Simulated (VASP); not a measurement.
Ba3ZnN2O, 7 atoms in the cell. Symmetry: P4mm, No. 99, tetragonal system. Conventional cell: a = 4.150 Å, b = 4.150 Å, c = 9.293 Å, α = 90.00°, β = 90.00°, γ = 90.00°. Within 3.6 Å of Ba (site symmetry 4mm) lie 1 O at 2.62 Å and 4 N at 2.94 Å and 4 Zn at 3.57 Å. Ba (site symmetry 4mm) has 1 O at 2.62 Å and 4 N at 2.94 Å and 4 Zn at 3.57 Å within 3.6 Å. Ba (site symmetry 4mm) has 2 N at 2.76 to 2.79 Å and 4 O at 2.93 Å within 3.6 Å. Zn (site symmetry 4mm) has 2 N at 1.85 to 1.88 Å within 2.5 Å. N (site symmetry 4mm) has 1 Zn at 1.85 Å within 2.5 Å. Within 2.5 Å of N (site symmetry 4mm) lie 1 Zn at 1.88 Å. O (site symmetry 4mm) has 6 Ba at 2.62 to 2.93 Å within 3.5 Å. 

* Program: VASP 6.6.1
* Task: single point
* Functional: PBEsol
* Potentials or basis: VASP PAW PBE potentials, release 64 (Ba_sv, Zn, N, O)
* Cutoff: 600 eV
* k mesh: 4 × 4 × 2
* Occupations: gaussian, width 0.01 eV
* Spin: no spin polarisation
* Dipole correction: no
* Further INCAR settings: ALGO = Normal; EDIFF = 1e-06; NBANDS = 38

Potentials or basis: VASP PAW PBE potentials, release 64 (Ba_sv, Zn, N, O).

The run is started by

```bash
$ cat potpaw_PBE.64/Ba_sv/POTCAR potpaw_PBE.64/Zn/POTCAR potpaw_PBE.64/N/POTCAR potpaw_PBE.64/O/POTCAR > POTCAR
$ mpirun -np 1 vasp_std > vasp.out
```

Hardware: 1 thread of Intel(R) Xeon(R) Processor (Emerald Rapids) (shared host).

Question: How long does it take, and how much memory?

Answer: It took 120 s on 1 thread of Intel(R) Xeon(R) Processor (Emerald Rapids) (shared host), peak memory 0.37 GiB. Counts: scf iterations 16, k points 12.
